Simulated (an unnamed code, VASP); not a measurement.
## Se in VASP and in the unnamed code

POSCAR

```
Se
1.0
    6.4468954312      0.0000000000      0.0000000000
   -3.2234477156      5.5831752189      0.0000000000
    0.0000000000      0.0000000000      2.3497977330
Se
3
Direct
    1.0000000000      0.0000000000      0.0000000000
    0.3333333333      0.6666666667      0.5000000000
    0.6666666667      0.3333333333      0.5000000000
```

Contents of INCAR.step1:

```
ALGO = Normal ; EDIFF = 1E-4
ENCUT = 520 ; GGA = PE
ISMEAR = -1 ; LASPH = True
LCHARG = False ; LREAL = False
LWAVE = True ; NBANDS = 16
NELM = 100 ; PREC = Accurate
SIGMA = 0.1
```

File INCAR.step2:

```
ALGO = Normal ; EDIFF = 1E-6
ENCUT = 520 ; ISIF = 2
ISMEAR = -1 ; ISTART = 1
LASPH = True ; LCHARG = True
LELF = True ; LMIXTAU = True
LREAL = False ; LVHAR = True
LWAVE = False ; METAGGA = R2SCAN
NBANDS = 16 ; NELM = 100
PREC = Accurate ; SIGMA = 0.1
```

Contents of KPOINTS:

```
k-points
0
Gamma
  7 7 15
```

Input for the unnamed code:

```yaml
crystal:
  lattice:
    - [6.4468954312, 0.0, 0.0]
    - [-3.2234477156, 5.5831752189, 0.0]
    - [0.0, 0.0, 2.349797733]
  atoms:
    - { symbol: Se, position: [1.0, 0.0, 0.0] }
    - { symbol: Se, position: [0.3333333333, 0.6666666667, 0.5] }
    - { symbol: Se, position: [0.6666666667, 0.3333333333, 0.5] }
hamiltonian:
  xc: r2scan
  pseudopotentials:
    kind: paw
    paw:
      Se: "pseudopotentials/Se.paw"
basis:
  ecutwfc: 500
  fft_grid_basis: typed
kpoints:
  mp_grid: { grid: [7, 7, 15], shift: [0, 0, 0] }
magnetization:
  spin_polarized: false
scf:
  occupations: { method: fermi_dirac, width: 0.1 }
  lower_state_search: "off"
output:
  stress: true
```

Alike in both runs: task single point; functional r2SCAN; k mesh 7 × 7 × 15; occupations fermi-dirac, width 0.1 eV; no spin polarisation.

|  | VASP | unnamed code |
| --- | --- | --- |
| version | VASP 6.6.1 | unnamed code |
| potentials or method | VASP PAW PBE potentials, release 64 (Se) | plane waves (500 eV) with PAW, scalar-relativistic |
| plane-wave cutoff (eV) | 520 | 500 |
| valence electrons in the cell | 18 | 48 |

```csv
,VASP,unnamed code,unnamed code less VASP
pressure (GPa),2.5,2.5,+0.03
"traceless stress, the component that is largest in VASP (GPa)",4.06,4.07,+0.015
```

VASP's potentials were made for PBE, not for r2SCAN. The functional is the same, so the differences come from potentials, cutoffs and numerics. VASP's potentials hold 18 valence electrons a cell and the unnamed code's 48, so a difference there can come from the potentials and not from the codes.

Cost of the runs:

- unnamed code: 31 s of wall time on 1 thread of an Intel Xeon Platinum 8259CL (Skylake/Cascade Lake), started by `dft run input.yaml --threads 1 --pin off --max-ram 3584MiB --backend cpu --events-out ev --progress --plain --runs-dir out`.

Each run was timed once on a shared host, so it is rough. A time includes anything else that the run computed. The unnamed code was a development build.
